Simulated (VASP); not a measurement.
# PtS2 (P-3m1) in VASP: single point with PBEsol

Aim: the single point of PtS2 with PBEsol.

Everything below comes from runs of VASP 6.6.1. Logs are shortened: lines on timing, memory, paths and dates and some standing lists are left out, and cuts for length are marked.

**1. The cell of the first run**

Symmetry: P-3m1, No. 164, trigonal system. The conventional cell has a = 3.571 Å, b = 3.571 Å, c = 4.769 Å, α = 90.00°, β = 90.00°, γ = 120.00°. Pt (site symmetry -3m) has 6 S at 2.38 Å within 3.1 Å. S (site symmetry 3m) has 3 Pt at 2.38 Å and 6 S at 3.15 to 3.16 Å within 3.2 Å.

**2. Single point, PBEsol**

File INCAR:

```
SYSTEM = PtS2
  ALGO = Normal
  EDIFF = 1E-6
  ENCUT = 500
  GGA = PS
  GGA_COMPAT = .FALSE.
  ISIF = 2
  ISMEAR = 0
  LASPH = .TRUE.
  LCHARG = .FALSE.
  LREAL = .FALSE.
  LWAVE = .FALSE.
  NBANDS = 18
  NELM = 120
  PREC = Accurate
  SIGMA = 0.01
```

File KPOINTS:

```
k-points
0
G
  6 6 4
  0 0 0
```

File POSCAR:

```
PtS2
1.0
    3.5714728262     -0.0000000029      0.0000000000
   -1.7857364106      3.0929861979      0.0000000000
    0.0000000000      0.0000000000      4.7691430944
Pt S
1 2
Direct
    0.0000000000      0.0000000000      0.0000000000
    0.6666666667      0.3333333333      0.7490447483
    0.3333333333      0.6666666667      0.2509552517
```

Potentials or basis: VASP PAW PBE potentials, release 64 (Pt, S).

Run with:

```console
> cat potpaw_PBE.64/Pt/POTCAR potpaw_PBE.64/S/POTCAR > POTCAR
> mpirun -np 1 vasp_std > vasp.out
```

OUTCAR:

```text
SYSTEM = PtS2
   EDIFF = 1E-6
   ENCUT = 500
   GGA = PS
   ISIF = 2
   ISMEAR = 0
   LASPH = .TRUE.
   LREAL = .FALSE.
   NELM = 120
   PREC = Accurate

 ion  position               nearest neighbor table
   1  0.000  0.000  0.000-   2 2.38   3 2.38   2 2.38   3 2.38   2 2.38   3 2.38
   2  0.667  0.333  0.749-   1 2.38   1 2.38   1 2.38
   3  0.333  0.667  0.251-   1 2.38   1 2.38   1 2.38

  LATTYP: Found a hexagonal cell.
 ALAT       =     3.5714728262
 C/A-ratio  =     1.3353435197

  Lattice vectors:

 A1 = (   3.5714728262,  -0.0000000029,   0.0000000000)
 A2 = (  -1.7857364106,   3.0929861979,   0.0000000000)
 A3 = (   0.0000000000,   0.0000000000,   4.7691430944)

Analysis of symmetry for initial positions (statically):
=====================================================================
 Subroutine PRICEL returns:
 Original cell was already a primitive cell.

 Routine SETGRP: Setting up the symmetry group for a
 hexagonal supercell.

 Subroutine GETGRP returns: Found 12 space group operations
 (whereof 12 operations were pure point group operations)
 out of a pool of 24 trial point group operations.

The static configuration has the point symmetry D_3d.

Analysis of symmetry for dynamics (positions and initial velocities):
=====================================================================
 Subroutine PRICEL returns:
 Original cell was already a primitive cell.

 Routine SETGRP: Setting up the symmetry group for a
 hexagonal supercell.

 Subroutine GETGRP returns: Found 12 space group operations
 (whereof 12 operations were pure point group operations)
 out of a pool of 24 trial point group operations.

The dynamic configuration has the point symmetry D_3d.

 Subroutine INISYM returns: Found 12 space group operations
 (whereof 12 operations are pure point group operations),
 and found     1 'primitive' translations

----------------------------------------------------------------------------------------

                                     Primitive cell

  volume of cell :      52.6824

  direct lattice vectors                    reciprocal lattice vectors
     3.571472826 -0.000000003  0.000000000     0.279996531  0.161656072  0.000000000
    -1.785736411  3.092986198  0.000000000     0.000000000  0.323312144  0.000000000
     0.000000000  0.000000000  4.769143094     0.000000000  0.000000000  0.209681274

  length of vectors
     3.571472826  3.571472826  4.769143094     0.323312144  0.323312144  0.209681274

  position of ions in fractional coordinates (direct lattice)
     0.000000000  0.000000000  0.000000000
     0.666666667  0.333333333  0.749044748
     0.333333333  0.666666667  0.250955252

  ion indices of the primitive-cell ions
   primitive index   ion index
                 1           1
                 2           2
                 3           3

----------------------------------------------------------------------------------------

 KPOINTS: k-points

Automatic generation of k-mesh.
 Grid dimensions read from file:
 generate k-points for:    6    6    4

 Generating k-lattice:

  Cartesian coordinates                     Fractional coordinates (reciprocal lattice)
     0.046666088  0.026942679  0.000000000     0.166666667  0.000000000  0.000000000
     0.000000000  0.053885357  0.000000000     0.000000000  0.166666667  0.000000000
     0.000000000  0.000000000  0.052420319     0.000000000  0.000000000  0.250000000

  Length of vectors
     0.053885357  0.053885357  0.052420319

  Shift w.r.t. Gamma in fractional coordinates (k-lattice)
     0.000000000  0.000000000  0.000000000

 Subroutine IBZKPT returns following result:
 ===========================================

 Found     24 irreducible k-points:

 Following reciprocal coordinates:
            Coordinates               Weight
  0.000000  0.000000  0.000000      1.000000
  0.166667  0.000000  0.000000      6.000000
  0.333333  0.000000  0.000000      6.000000
  0.500000  0.000000  0.000000      3.000000
  0.166667  0.166667  0.000000      6.000000
  0.333333  0.166667  0.000000     12.000000
[... 16 lines left out ...]
  0.333333  0.166667  0.500000     12.000000
  0.333333  0.333333  0.500000      2.000000
   k-points           NKPTS =     24   k-points in BZ     NKDIM =     24   number of bands    NBANDS=     18
   number of dos      NEDOS =    301   number of ions     NIONS =      3
   total plane-waves  NPLWV =  28224
   dimension x,y,z NGX =    28 NGY =   28 NGZ =   36
   dimension x,y,z NGXF=    56 NGYF=   56 NGZF=   72
   ions per type =               1   2
   NGX,Y,Z   is equivalent  to a cutoff of  13.03, 13.03, 12.55 a.u.
   NGXF,Y,Z  is equivalent  to a cutoff of  26.07, 26.07, 25.10 a.u.
 SYSTEM =  PtS2
   PREC   = accura    normal or accurate (medium, high low for compatibility)
   ISTART =      0    job   : 0-new  1-cont  2-samecut
   ICHARG =      2    charge: 1-file 2-atom 10-const
   ISPIN  =      1    spin polarized calculation?
   LNONCOLLINEAR =      F non collinear calculations
   LSORBIT =      F    spin-orbit coupling
   LASPH  =      T    aspherical Exc in radial PAW
   ENCUT  =  500.0 eV  36.75 Ry    6.06 a.u.   6.51  6.51  8.70*2*pi/ulx,y,z
   NELM   =    120;   NELMIN=  2; NELMDL= -5     # of ELM steps
   EDIFF  = 0.1E-05   stopping-criterion for ELM
   LREAL  =      F    real-space projection
   EDIFFG = 0.1E-04   stopping-criterion for IOM
   NSW    =      0    number of steps for IOM
   IBRION =     -1    ionic relax: 0-MD 1-quasi-New 2-CG
   NFREE  =      0    steps in history (QN), initial steepest desc. (CG)
   ISIF   =      2    stress and relaxation
   ISYM   =      2    0-nonsym 1-usesym 2-fastsym
   POTIM  = 0.5000    time-step for ionic-motion
   TEBEG  =    0.0;   TEEND  =   0.0 temperature during run
   PSTRESS=    0.0 pullay stress
   NELECT =      22.0000    total number of electrons
   NUPDOWN=      -1.0000    fix difference up-down
   EMIN   =  10.00;   EMAX   =-10.00  energy-range for DOS
   EFERMI =   0.00;   METHOD = LEGACY
   ISMEAR =     0;   SIGMA  =   0.01  broadening in eV -4-tet -1-fermi 0-gaus
   EFERMI_NEDOS =   21; number of points for ismear=-14 and -15
   IALGO  =     38    algorithm
   IMIX   =      4    mixing-type and parameters
     AMIX     =   0.40;   BMIX     =  1.00
     AMIX_MAG =   1.60;   BMIX_MAG =  1.00
  volume/ion in A,a.u.               =      17.56       118.51
  Fermi-wavevector in a.u.,A,eV,Ry     =   1.223659  2.312381 20.372574  1.497342
  Thomas-Fermi vector in A             =   2.358762
   LORBIT       =      0    0 simple, 1 ext, 2 COOP (PROOUT), +10 PAW based schemes
   GGA     = PS    functional components
   LHFCALC =     F    Hartree Fock is set to
   AEXX    =    0.0000 exact exchange contribution
   IVDW    =     0    specifies the selected vdW correction
   LEPSILON=     F    determine dielectric tensor
   LRPA    =     F    only Hartree local field effects (RPA)
 non-spin polarized calculation
 Gauss-broadening in eV      SIGMA  =   0.01
  energy-cutoff  :      500.00
  volume of cell :       52.68
 maximum number of plane-waves:      1385
 NGX is ok and might be reduce to    28

 number of electron      22.0000001 magnetization

 Free energy of the ion-electron system (eV)
  ---------------------------------------------------
  ext. energy  EPLUGINS =         0.00000000
  ---------------------------------------------------
  free energy    TOTEN  =       -16.99239862 eV

  energy without entropy =      -16.99239862  energy(sigma->0) =      -16.99239862

 E-fermi :   7.6679     XC(G=0): -11.1079

 val. band max:        7.5520716190   @ k =   0.0000   0.0000   0.0000
 cond. band min:       7.8003851765   @ k =   0.0000   0.3333   0.2500
 fundamental gap:      0.2483135574
 Fermi energy:         7.6679484752

 k-point     1 :       0.0000    0.0000    0.0000
  band No.  band energies     occupation
      1      -8.2805      2.00000
      2      -4.9399      2.00000
      3       0.0350      2.00000
      4       0.4741      2.00000
      5       0.4741      2.00000
      6       3.3531      2.00000
[... 10 lines left out ...]
     17      14.9996      0.00000
     18      20.0345      0.00000

 k-point     2 :       0.1667    0.0000    0.0000
  band No.  band energies     occupation
      1      -7.9329      2.00000
      2      -5.1615      2.00000
      3       0.4008      2.00000
      4       0.6966      2.00000
      5       0.8161      2.00000
      6       2.7796      2.00000
[... 10 lines left out ...]
     17      15.9413      0.00000
     18      17.0881      0.00000

 k-point     3 :       0.3333    0.0000    0.0000
  band No.  band energies     occupation
      1      -7.0471      2.00000
      2      -5.6089      2.00000
      3       0.6571      2.00000
      4       1.1195      2.00000
      5       1.4825      2.00000
      6       1.9861      2.00000
[... 10 lines left out ...]
     17      15.5894      0.00000
     18      16.3556      0.00000

 k-point     4 :       0.5000    0.0000    0.0000
  band No.  band energies     occupation
      1      -6.1825      2.00000
      2      -6.1205      2.00000
      3      -0.1710      2.00000
      4       1.2639      2.00000
      5       1.9098      2.00000
      6       3.1756      2.00000
[... 10 lines left out ...]
     17      15.2289      0.00000
     18      18.6866      0.00000

 k-point     5 :       0.1667    0.1667    0.0000
  band No.  band energies     occupation
      1      -7.3122      2.00000
      2      -5.4751      2.00000
      3       0.8597      2.00000
      4       1.1937      2.00000
      5       1.2170      2.00000
      6       1.9847      2.00000
[... 10 lines left out ...]
     17      15.9520      0.00000
     18      16.7048      0.00000

 k-point     6 :       0.3333    0.1667    0.0000
  band No.  band energies     occupation
      1      -6.4244      2.00000
      2      -5.8533      2.00000
      3       0.2722      2.00000
      4       1.0746      2.00000
      5       1.7957      2.00000
      6       2.2076      2.00000
[... 10 lines left out ...]
     17      16.5795      0.00000
     18      16.8904      0.00000

 k-point     7 :       0.3333    0.3333    0.0000
  band No.  band energies     occupation
      1      -6.0057      2.00000
      2      -6.0057      2.00000
      3       0.3221      2.00000
      4       1.0062      2.00000
      5       1.0062      2.00000
      6       2.6075      2.00000
[... 10 lines left out ...]
     17      16.1875      0.00000
     18      18.0647      0.00000

 k-point     8 :       0.0000    0.0000    0.2500
  band No.  band energies     occupation
      1      -8.0369      2.00000
      2      -5.5542      2.00000
      3       0.4991      2.00000
      4       0.4991      2.00000
      5       0.8799      2.00000
      6       3.3280      2.00000
[... 10 lines left out ...]
     17      14.8261      0.00000
     18      18.4482      0.00000
[... 229 lines left out ...]
     17      15.7799      0.00000
     18      16.0108      0.00000

 k-point    20 :       0.3333    0.0000    0.5000
  band No.  band energies     occupation
      1      -6.5915      2.00000
      2      -6.0931      2.00000
      3       0.1231      2.00000
      4       0.9731      2.00000
      5       1.0033      2.00000
      6       2.8424      2.00000
[... 10 lines left out ...]
     17      17.5512      0.00000
     18      17.5636      0.00000

 k-point    21 :       0.5000    0.0000    0.5000
  band No.  band energies     occupation
      1      -6.3806      2.00000
      2      -5.7500      2.00000
      3      -0.5531      2.00000
      4       1.0419      2.00000
      5       1.4406      2.00000
      6       2.4345      2.00000
[... 10 lines left out ...]
     17      17.7742      0.00000
     18      17.9159      0.00000

 k-point    22 :       0.1667    0.1667    0.5000
  band No.  band energies     occupation
      1      -6.7556      2.00000
      2      -6.1735      2.00000
      3       0.2945      2.00000
      4       0.7529      2.00000
      5       1.7222      2.00000
      6       2.3622      2.00000
[... 10 lines left out ...]
     17      16.0476      0.00000
     18      16.7254      0.00000

 k-point    23 :       0.3333    0.1667    0.5000
  band No.  band energies     occupation
      1      -6.2486      2.00000
      2      -5.9385      2.00000
      3      -0.0315      2.00000
      4       0.7190      2.00000
      5       1.6495      2.00000
      6       2.5639      2.00000
[... 10 lines left out ...]
     17      16.3110      0.00000
     18      17.6129      0.00000

 k-point    24 :       0.3333    0.3333    0.5000
  band No.  band energies     occupation
      1      -5.9721      2.00000
      2      -5.9721      2.00000
      3       0.6548      2.00000
      4       0.6548      2.00000
      5       1.0069      2.00000
      6       2.8765      2.00000
[... 10 lines left out ...]
     17      15.3153      0.00000
     18      17.7942      0.00000

------------------------ aborting loop because EDIFF is reached ----------------------------------------

  FORCE on cell =-STRESS in cart. coord.  units (eV):
  Direction    XX          YY          ZZ          XY          YZ          ZX
  --------------------------------------------------------------------------------------
  -------------------------------------------------------------------------------------
  Total       -0.1127699     -0.1127699      0.0196797      0.0000000     -0.0000000      0.0000000
  in kB       -3.4295565     -3.4295565      0.5984988      0.0000000     -0.0000000      0.0000000
  external PRESSURE =      -2.0868714 kB  Pullay stress =       0.0000000 kB

 VOLUME and BASIS-vectors are now :
 -----------------------------------------------------------------------------
  energy-cutoff  :      500.00
  volume of cell :       52.68
      direct lattice vectors                 reciprocal lattice vectors
     3.571472826 -0.000000003  0.000000000     0.279996531  0.161656072  0.000000000
    -1.785736411  3.092986198  0.000000000     0.000000000  0.323312144  0.000000000
     0.000000000  0.000000000  4.769143094     0.000000000  0.000000000  0.209681274

 POSITION                                       TOTAL-FORCE (eV/Angst)
 -----------------------------------------------------------------------------------
      0.00000      0.00000      0.00000         0.000000      0.000000      0.000000
      1.78574      1.03100      3.57230        -0.000000     -0.000000      0.044358
      0.00000      2.06199      1.19684        -0.000000      0.000000     -0.044358
 -----------------------------------------------------------------------------------
    total drift:                               -0.000000      0.000000     -0.000000

  FREE ENERGIE OF THE ION-ELECTRON SYSTEM (eV)
  ---------------------------------------------------
  free  energy   TOTEN  =       -16.9923986212 eV

  energy  without entropy=      -16.9923986212  energy(sigma->0) =      -16.99239862
```

It took 18 s on 1 thread of Intel Xeon 8481C, shared host; peak memory 0.18 GiB.

What came out:

```
Free energy            : -16.9924 eV
Pressure               : -0.2 GPa
Largest force          : 0.044 eV/Å
Band gap on the k mesh : 0.25 eV (least direct gap 1.11 eV)
```

Forces on the atoms (eV/Å):
```
Pt   0.000  0.000  0.000
S    0.000  0.000  0.044
S    0.000  0.000 -0.044
```

Levels at points of the mesh, in eV from the valence-band top:
```csv
k point,band 8,band 9,band 10,band 11,band 12,band 13,band 14,band 15
"(0.00, 0.00, 0.00)",-2.37,-1.49,-1.49,0.00,1.47,1.47,3.77,5.03
"(0.50, 0.00, 0.00)",-3.87,-3.53,-3.44,-2.85,0.94,2.37,5.21,6.19
"(0.00, 0.00, 0.50)",-3.15,-1.90,-1.90,-1.40,2.37,2.37,5.19,6.80
"(0.50, 0.00, 0.50)",-3.56,-3.18,-3.17,-1.53,1.06,1.77,4.86,5.02
```

Caveat: the PAW data sets were made with another functional, which shifts forces and pressure a little; spin-orbit coupling is left out, which moves the levels of the heavy elements. A k mesh can miss the band edges.
